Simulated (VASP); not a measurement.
Input of a VASP 6.6.1 run:

INCAR

```
SYSTEM = MgS
PREC = Accurate
ENCUT = 600
EDIFF = 1E-6
ISMEAR = 0
SIGMA = 0.02
LREAL = .FALSE.
LASPH = .TRUE.
NELM = 120
ALGO = Normal
ISIF = 2
LWAVE = .FALSE.
LCHARG = .FALSE.
GGA = PS
NBANDS = 11
GGA_COMPAT = .FALSE.
```

KPOINTS

```
Automatic mesh
0
G
  6 6 6
  0 0 0
```

Contents of POSCAR:

```
MgS
1.0
    0.0000000000      2.7974445212      2.8545521872
    2.7974445212      0.0000000000      2.8545521872
    2.7974445212      2.7974445212      0.0000000000
Mg S
1 1
Direct
    0.0000000000      0.0000000000      0.0000000000
    0.2500000000      0.2500000000      0.2500000000
```

Potentials or basis: VASP PAW PBE potentials, release 64 (Mg, S).

Run with:

```console
$ cat potpaw_PBE.64/Mg/POTCAR potpaw_PBE.64/S/POTCAR > POTCAR
$ mpirun -np 1 vasp_std > vasp.out
```

Q: Predict the band gap on the k mesh.

A: 3.35 eV.

Q: Predict the pressure.

A: 0.5 GPa.

Stress tensor (GPa, compression positive):
```
0.66 0.00 0.00
0.00 0.66 0.00
0.00 0.00 0.25
```

Caveat: the cell differs from its parent crystal (strained cell); the PAW data sets were made with another functional, which shifts forces and pressure a little. A k mesh can miss the band edges.

The PBEsol single point behind this (2 atoms in its input) took 13 s (wall time) on one MPI rank of Intel Xeon 8481C. The host was shared with other jobs.
